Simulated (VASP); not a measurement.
# CoO (rocksalt type) (Fm-3m) in VASP: further runs

The runs below take CoO (rocksalt type) through electric field gradients, with PBE.

Program: VASP 6.6.1. These are calculated values, not measurements. Logs are shortened: lines on timing, memory, paths and dates and some standing lists are left out, and cuts for length are marked.

### 1 The cell of the first run

It takes space group Fm-3m (No. 225, cubic). Conventional cell: a = 4.276 Å, b = 4.276 Å, c = 4.276 Å, α = 90.00°, β = 90.00°, γ = 90.00°. Within 2.8 Å of Co (site symmetry m-3m) lie 6 O at 2.14 Å. O (site symmetry m-3m) has 6 Co at 2.14 Å within 2.8 Å.

### 2 Electric field gradients, PBE, collinear spin, ferromagnetic start (volume scaled by 1.02)

INCAR reads:

```
SYSTEM = CoO
PREC = Accurate
ENCUT = 520
EDIFF = 1E-8
ISMEAR = -1
SIGMA = 0.08
LREAL = .False.
LASPH = .True.
NELM = 150
ALGO = Normal
ISIF = 2
LWAVE = .False.
LCHARG = .False.
ISPIN = 2
MAGMOM = 2 0
LORBIT = 11
LMAXMIX = 4
GGA = PE
LEFG = .True.
NBANDS = 18
```

KPOINTS reads:

```
Automatic mesh
0
Gamma
  13 13 13
  0 0 0
```

POSCAR reads:

```
CoO
1.0
    0.0000000000      2.1378424854      2.1378424854
    2.1378424854      0.0000000000      2.1378424854
    2.1378424854      2.1378424854      0.0000000000
Co O
1 1
Direct
    0.0000000000      0.0000000000      0.0000000000
    0.5000000000      0.5000000000      0.5000000000
```

Potentials or basis: VASP PAW PBE potentials, release 64 (Co, O).

Launch:

```bash
$ cat potpaw_PBE.64/Co/POTCAR potpaw_PBE.64/O/POTCAR > POTCAR
$ mpirun -np 1 vasp_std > vasp.out
```

OUTCAR:

```text
SYSTEM = CoO
   PREC = Accurate
   ENCUT = 520
   EDIFF = 1E-8
   ISMEAR = -1
   LREAL = .False.
   LASPH = .True.
   NELM = 150
   ISIF = 2
   ISPIN = 2
   LORBIT = 11
   GGA = PE

 ion  position               nearest neighbor table
   1  0.000  0.000  0.000-   2 2.14   2 2.14   2 2.14   2 2.14   2 2.14   2 2.14
   2  0.500  0.500  0.500-   1 2.14   1 2.14   1 2.14   1 2.14   1 2.14   1 2.14

  LATTYP: Found a face centered cubic cell.
 ALAT       =     4.2756849708

  Lattice vectors:

 A1 = (   0.0000000000,   2.1378424854,   2.1378424854)
 A2 = (   2.1378424854,   0.0000000000,   2.1378424854)
 A3 = (   2.1378424854,   2.1378424854,   0.0000000000)

Analysis of symmetry for initial positions (statically):
=====================================================================
 Subroutine PRICEL returns:
 Original cell was already a primitive cell.

 Routine SETGRP: Setting up the symmetry group for a
 face centered cubic supercell.

 Subroutine GETGRP returns: Found 48 space group operations
 (whereof 48 operations were pure point group operations)
 out of a pool of 48 trial point group operations.

The static configuration has the point symmetry O_h .

Analysis of symmetry for dynamics (positions and initial velocities):
=====================================================================
 Subroutine PRICEL returns:
 Original cell was already a primitive cell.

 Routine SETGRP: Setting up the symmetry group for a
 face centered cubic supercell.

 Subroutine GETGRP returns: Found 48 space group operations
 (whereof 48 operations were pure point group operations)
 out of a pool of 48 trial point group operations.

The dynamic configuration has the point symmetry O_h .

Analysis of structural, dynamic, and magnetic symmetry:
=====================================================================
 Subroutine PRICEL returns:
 Original cell was already a primitive cell.

 Routine SETGRP: Setting up the symmetry group for a
 face centered cubic supercell.

 Subroutine GETGRP returns: Found 48 space group operations
 (whereof 48 operations were pure point group operations)
 out of a pool of 48 trial point group operations.

The overall configuration has the point symmetry O_h .

 Subroutine INISYM returns: Found 48 space group operations
 (whereof 48 operations are pure point group operations),
 and found     1 'primitive' translations

----------------------------------------------------------------------------------------

                                     Primitive cell

  volume of cell :      19.5415

  direct lattice vectors                    reciprocal lattice vectors
     0.000000000  2.137842485  2.137842485    -0.233880655  0.233880655  0.233880655
     2.137842485  0.000000000  2.137842485     0.233880655 -0.233880655  0.233880655
     2.137842485  2.137842485  0.000000000     0.233880655  0.233880655 -0.233880655

  length of vectors
     3.023365837  3.023365837  3.023365837     0.405093177  0.405093177  0.405093177

  position of ions in fractional coordinates (direct lattice)
     0.000000000  0.000000000  0.000000000
     0.500000000  0.500000000  0.500000000

  ion indices of the primitive-cell ions
   primitive index   ion index
                 1           1
                 2           2

----------------------------------------------------------------------------------------

 KPOINTS: Automatic mesh

Automatic generation of k-mesh.
 Grid dimensions read from file:
 generate k-points for:   13   13   13

 Generating k-lattice:

  Cartesian coordinates                     Fractional coordinates (reciprocal lattice)
    -0.017990820  0.017990820  0.017990820     0.076923077  0.000000000  0.000000000
     0.017990820 -0.017990820  0.017990820     0.000000000  0.076923077  0.000000000
[... 54 lines left out ...]
   LSORBIT =      F    spin-orbit coupling
   LASPH  =      T    aspherical Exc in radial PAW
   ENCUT  =  520.0 eV  38.22 Ry    6.18 a.u.   5.62  5.62  5.62*2*pi/ulx,y,z
   NELM   =    150;   NELMIN=  2; NELMDL= -5     # of ELM steps
   EDIFF  = 0.1E-07   stopping-criterion for ELM
   LREAL  =      F    real-space projection
   EDIFFG = 0.1E-06   stopping-criterion for IOM
   NSW    =      0    number of steps for IOM
   IBRION =     -1    ionic relax: 0-MD 1-quasi-New 2-CG
   NFREE  =      0    steps in history (QN), initial steepest desc. (CG)
   ISIF   =      2    stress and relaxation
   ISYM   =      2    0-nonsym 1-usesym 2-fastsym
   POTIM  = 0.5000    time-step for ionic-motion
   TEBEG  =    0.0;   TEEND  =   0.0 temperature during run
   PSTRESS=    0.0 pullay stress
   NELECT =      15.0000    total number of electrons
   NUPDOWN=      -1.0000    fix difference up-down
   EMIN   =  10.00;   EMAX   =-10.00  energy-range for DOS
   EFERMI =   0.00;   METHOD = LEGACY
   ISMEAR =    -1;   SIGMA  =   0.08  broadening in eV -4-tet -1-fermi 0-gaus
   EFERMI_NEDOS =   21; number of points for ismear=-14 and -15
   IALGO  =     38    algorithm
   IMIX   =      4    mixing-type and parameters
     AMIX     =   0.40;   BMIX     =  1.00
     AMIX_MAG =   1.60;   BMIX_MAG =  1.00
  volume/ion in A,a.u.               =       9.77        65.94
  Fermi-wavevector in a.u.,A,eV,Ry     =   1.498947  2.832599 30.570134  2.246841
  Thomas-Fermi vector in A             =   2.610640
   LORBIT       =     11    0 simple, 1 ext, 2 COOP (PROOUT), +10 PAW based schemes
   GGA     = PE    functional components
   LHFCALC =     F    Hartree Fock is set to
   AEXX    =    0.0000 exact exchange contribution
   IVDW    =     0    specifies the selected vdW correction
   LEPSILON=     F    determine dielectric tensor
   LRPA    =     F    only Hartree local field effects (RPA)
 spin polarized calculation
  energy-cutoff  :      520.00
  volume of cell :       19.54
 maximum number of plane-waves:       537
   NGX = 11   NGY = 11   NGZ = 11

 number of electron      15.0000008 magnetization       2.8906076

 Free energy of the ion-electron system (eV)
  ---------------------------------------------------
  ext. energy  EPLUGINS =         0.00000000
  ---------------------------------------------------
  free energy    TOTEN  =       -13.08512681 eV

  energy without entropy =      -13.00271291  energy(sigma->0) =      -13.04391986

 E-fermi :   7.7421     XC(G=0): -12.3439

 val. band max:        7.7337216754   @ k =   0.3077   0.2308   0.0000
 cond. band min:       7.7433034083   @ k =  -0.3846   0.4615   0.1538
 fundamental gap:      0.0095817329
 Fermi energy:         7.7420897254

 spin component 1

 k-point     1 :       0.0000    0.0000    0.0000
  band No.  band energies     occupation
      1     -12.3372      1.00000
      2       4.5104      1.00000
      3       4.5105      1.00000
      4       4.6837      1.00000
      5       4.6837      1.00000
      6       4.6837      1.00000
[... 493 lines left out ...]
     17      34.3857      0.00000
     18      35.9666      0.00000

 [... further k-points ...]

 spin component 2

 k-point     1 :       0.0000    0.0000    0.0000
  band No.  band energies     occupation
      1     -11.8464      1.00000
      2       5.2285      1.00000
      3       5.2285      1.00000
      4       5.2285      1.00000
      5       6.6753      1.00000
      6       6.6753      1.00000
[... 493 lines left out ...]
     17      34.7536      0.00000
     18      36.4451      0.00000

 [... further k-points ...]
[... 5 lines left out ...]
  --------------------------------------------------------------------------------------
  -------------------------------------------------------------------------------------
  Total       -0.4588870     -0.4588870     -0.4588870      0.0000000     -0.0000000     -0.0000000
  in kB      -37.6235025    -37.6235025    -37.6235025      0.0000000     -0.0000000     -0.0000000
  external PRESSURE =     -37.6235025 kB  Pullay stress =       0.0000000 kB

 VOLUME and BASIS-vectors are now :
 -----------------------------------------------------------------------------
  energy-cutoff  :      520.00
  volume of cell :       19.54
      direct lattice vectors                 reciprocal lattice vectors
     0.000000000  2.137842485  2.137842485    -0.233880655  0.233880655  0.233880655
     2.137842485  0.000000000  2.137842485     0.233880655 -0.233880655  0.233880655
     2.137842485  2.137842485  0.000000000     0.233880655  0.233880655 -0.233880655

 POSITION                                       TOTAL-FORCE (eV/Angst)
 -----------------------------------------------------------------------------------
      0.00000      0.00000      0.00000         0.000000      0.000000      0.000000
      2.13784      2.13784      2.13784         0.000000      0.000000      0.000000
 -----------------------------------------------------------------------------------
    total drift:                                0.000000     -0.000000     -0.000000

  FREE ENERGIE OF THE ION-ELECTRON SYSTEM (eV)
  ---------------------------------------------------
  free  energy   TOTEN  =       -13.0851268147 eV

  energy  without entropy=      -13.0027129076  energy(sigma->0) =      -13.04391986

 Electric field gradients (V/A^2)
---------------------------------------------------------------------
 ion       V_xx      V_yy      V_zz      V_xy      V_xz      V_yz
---------------------------------------------------------------------
   1       0.000     0.000    -0.000     0.001     0.001     0.001
   2      -0.000    -0.000    -0.000    -0.002    -0.002    -0.002
---------------------------------------------------------------------

 Electric field gradients after diagonalization (V/A^2)
 (convention: |V_zz| > |V_xx| > |V_yy|)
----------------------------------------------------------------------
 ion       V_xx      V_yy      V_zz     asymmetry (V_yy - V_xx)/ V_zz
----------------------------------------------------------------------
   1      -0.001    -0.001     0.003       0.000
   2       0.002     0.002    -0.004       0.000
----------------------------------------------------------------------

           NMR quadrupolar parameters

 Cq : quadrupolar parameter    Cq=e*Q*V_zz/h
 eta: asymmetry parameters     (V_yy - V_xx)/ V_zz
 Q  : nuclear electric quadrupole moment in mb (millibarn)
----------------------------------------------------------------------
 ion       Cq(MHz)       eta       Q (mb)
----------------------------------------------------------------------
   1       0.000       0.000       1.000
   2      -0.000       0.000       1.000
----------------------------------------------------------------------

 total charge

# of ion       s       p       d       tot
------------------------------------------
    1        0.291   0.348   7.137   7.776
    2        1.556   3.417   0.000   4.974
--------------------------------------------------
tot          1.847   3.766   7.137  12.750

 magnetization (x)

# of ion       s       p       d       tot
------------------------------------------
    1        0.020   0.017   2.511   2.549
    2        0.028   0.262   0.000   0.290
--------------------------------------------------
tot          0.048   0.280   2.511   2.839
```

Run time: 39 s. Hardware: 1 thread of Intel Xeon 6975P-C (Granite Rapids), shared host; peak memory 0.18 GiB.

What came out:

| Property | Result |
| --- | --- |
| Free energy | -13.0851 eV |
| Pressure | -3.8 GPa |
| Net moment | 2.89 μB per cell |
| Site moments | Co +2.55; O +0.29 μB |
| Valence electrons inside the program's atomic spheres | Co 7.78; O 4.97 |

Caveat: without QUAD_EFG the Cq values of the log hold for a quadrupole moment of 1 mb, not for the nuclei; a cell with one magnetic atom can't hold antiferromagnetic order, which such compounds often take; semilocal functionals often make such compounds metallic where correlation or magnetic order opens a gap, which also shifts bond lengths.

### 3 Electric field gradients, PBE, collinear spin, ferromagnetic start (volume scaled by 1.04)

INCAR reads:

```
PREC = Accurate
ENCUT = 520
EDIFF = 1E-8
ISMEAR = -1
SIGMA = 0.08
LREAL = False
LASPH = True
NELM = 150
ALGO = Normal
ISIF = 2
LWAVE = False
LCHARG = False
ISPIN = 2
MAGMOM = 2 0
LORBIT = 11
LMAXMIX = 4
GGA = PE
LEFG = True
NBANDS = 18
```

KPOINTS reads:

```
regular mesh
0
Gamma
  13 13 13
```

POSCAR reads:

```
CoO
1.0
    0.0000000000      2.1517249684      2.1517249684
    2.1517249684      0.0000000000      2.1517249684
    2.1517249684      2.1517249684      0.0000000000
Co O
1 1
Direct
    0.0000000000      0.0000000000      0.0000000000
    0.5000000000      0.5000000000      0.5000000000
```

Potentials or basis: VASP PAW PBE potentials, release 64 (Co, O).

Launch:

```bash
$ cat potpaw_PBE.64/Co/POTCAR potpaw_PBE.64/O/POTCAR > POTCAR
$ mpirun -np 1 vasp_std > vasp.out
```

OUTCAR:

```text
PREC = Accurate
   ENCUT = 520
   EDIFF = 1E-8
   ISMEAR = -1
   LREAL = False
   LASPH = True
   NELM = 150
   ISIF = 2
   ISPIN = 2
   LORBIT = 11
   GGA = PE

 ion  position               nearest neighbor table
   1  0.000  0.000  0.000-   2 2.15   2 2.15   2 2.15   2 2.15   2 2.15   2 2.15
   2  0.500  0.500  0.500-   1 2.15   1 2.15   1 2.15   1 2.15   1 2.15   1 2.15

  LATTYP: Found a face centered cubic cell.
 ALAT       =     4.3034499368

  Lattice vectors:

 A1 = (   0.0000000000,   2.1517249684,   2.1517249684)
 A2 = (   2.1517249684,   0.0000000000,   2.1517249684)
 A3 = (   2.1517249684,   2.1517249684,   0.0000000000)

Analysis of symmetry for initial positions (statically):
=====================================================================
 Subroutine PRICEL returns:
 Original cell was already a primitive cell.

 Routine SETGRP: Setting up the symmetry group for a
 face centered cubic supercell.

 Subroutine GETGRP returns: Found 48 space group operations
 (whereof 48 operations were pure point group operations)
 out of a pool of 48 trial point group operations.

The static configuration has the point symmetry O_h .

Analysis of symmetry for dynamics (positions and initial velocities):
=====================================================================
 Subroutine PRICEL returns:
 Original cell was already a primitive cell.

 Routine SETGRP: Setting up the symmetry group for a
 face centered cubic supercell.

 Subroutine GETGRP returns: Found 48 space group operations
[... 1184 lines left out ...]

 [... further k-points ...]
[... 5 lines left out ...]
  --------------------------------------------------------------------------------------
  -------------------------------------------------------------------------------------
  Total       -0.8325748     -0.8325748     -0.8325748      0.0000000     -0.0000000     -0.0000000
  in kB      -66.9489159    -66.9489159    -66.9489159      0.0000000     -0.0000000     -0.0000000
  external PRESSURE =     -66.9489159 kB  Pullay stress =       0.0000000 kB

 VOLUME and BASIS-vectors are now :
 -----------------------------------------------------------------------------
  energy-cutoff  :      520.00
  volume of cell :       19.92
      direct lattice vectors                 reciprocal lattice vectors
     0.000000000  2.151724968  2.151724968    -0.232371705  0.232371705  0.232371705
     2.151724968  0.000000000  2.151724968     0.232371705 -0.232371705  0.232371705
     2.151724968  2.151724968  0.000000000     0.232371705  0.232371705 -0.232371705

 POSITION                                       TOTAL-FORCE (eV/Angst)
 -----------------------------------------------------------------------------------
      0.00000      0.00000      0.00000         0.000000      0.000000      0.000000
      2.15172      2.15172      2.15172        -0.000000      0.000000     -0.000000
 -----------------------------------------------------------------------------------
    total drift:                                0.000000     -0.000000     -0.000000

  FREE ENERGIE OF THE ION-ELECTRON SYSTEM (eV)
  ---------------------------------------------------
  free  energy   TOTEN  =       -13.0730419043 eV

  energy  without entropy=      -12.9907936463  energy(sigma->0) =      -13.03191778

 Electric field gradients (V/A^2)
---------------------------------------------------------------------
 ion       V_xx      V_yy      V_zz      V_xy      V_xz      V_yz
---------------------------------------------------------------------
   1       0.000     0.000    -0.000     0.001     0.001     0.001
   2      -0.000    -0.000     0.000    -0.002    -0.002    -0.002
---------------------------------------------------------------------

 Electric field gradients after diagonalization (V/A^2)
 (convention: |V_zz| > |V_xx| > |V_yy|)
----------------------------------------------------------------------
 ion       V_xx      V_yy      V_zz     asymmetry (V_yy - V_xx)/ V_zz
----------------------------------------------------------------------
   1      -0.001    -0.001     0.003       0.000
   2       0.002     0.002    -0.004       0.000
----------------------------------------------------------------------

           NMR quadrupolar parameters

 Cq : quadrupolar parameter    Cq=e*Q*V_zz/h
 eta: asymmetry parameters     (V_yy - V_xx)/ V_zz
 Q  : nuclear electric quadrupole moment in mb (millibarn)
----------------------------------------------------------------------
 ion       Cq(MHz)       eta       Q (mb)
----------------------------------------------------------------------
   1       0.000       0.000       1.000
   2      -0.000       0.000       1.000
----------------------------------------------------------------------

 total charge

# of ion       s       p       d       tot
------------------------------------------
    1        0.286   0.336   7.122   7.744
    2        1.556   3.409   0.000   4.965
--------------------------------------------------
tot          1.842   3.745   7.122  12.709

 magnetization (x)

# of ion       s       p       d       tot
------------------------------------------
    1        0.020   0.017   2.536   2.573
    2        0.028   0.271   0.000   0.298
--------------------------------------------------
tot          0.048   0.287   2.536   2.871
```

stdout:

```text
POSCAR found type information on POSCAR CoO
 POSCAR found :  2 types and       2 ions
 scaLAPACK will be used
 LDA part: xc-table for (Slater+PW92), standard interpolation
 POSCAR, INCAR and KPOINTS ok, starting setup
 FFT: planning ... GRIDC
 FFT: planning ... GRID_SOFT
 FFT: planning ... GRID
 WAVECAR not read
 entering main loop
ion   1

ion   2
```

Run time: 44 s. Hardware: 1 thread of Intel Xeon 6975P-C (Granite Rapids), shared host; peak memory 0.18 GiB.

Results:

| Property | Result |
| --- | --- |
| Free energy | -13.0730 eV |
| Pressure | -6.7 GPa |
| Net moment | 2.92 μB per cell |
| Site moments | Co +2.57; O +0.30 μB |
| Valence electrons inside the program's atomic spheres | Co 7.74; O 4.96 |

Caveat: without QUAD_EFG the Cq values of the log hold for a quadrupole moment of 1 mb, not for the nuclei; a cell with one magnetic atom can't hold antiferromagnetic order, which such compounds often take; semilocal functionals often make such compounds metallic where correlation or magnetic order opens a gap, which also shifts bond lengths.

(Continued in part 2 of 2.)
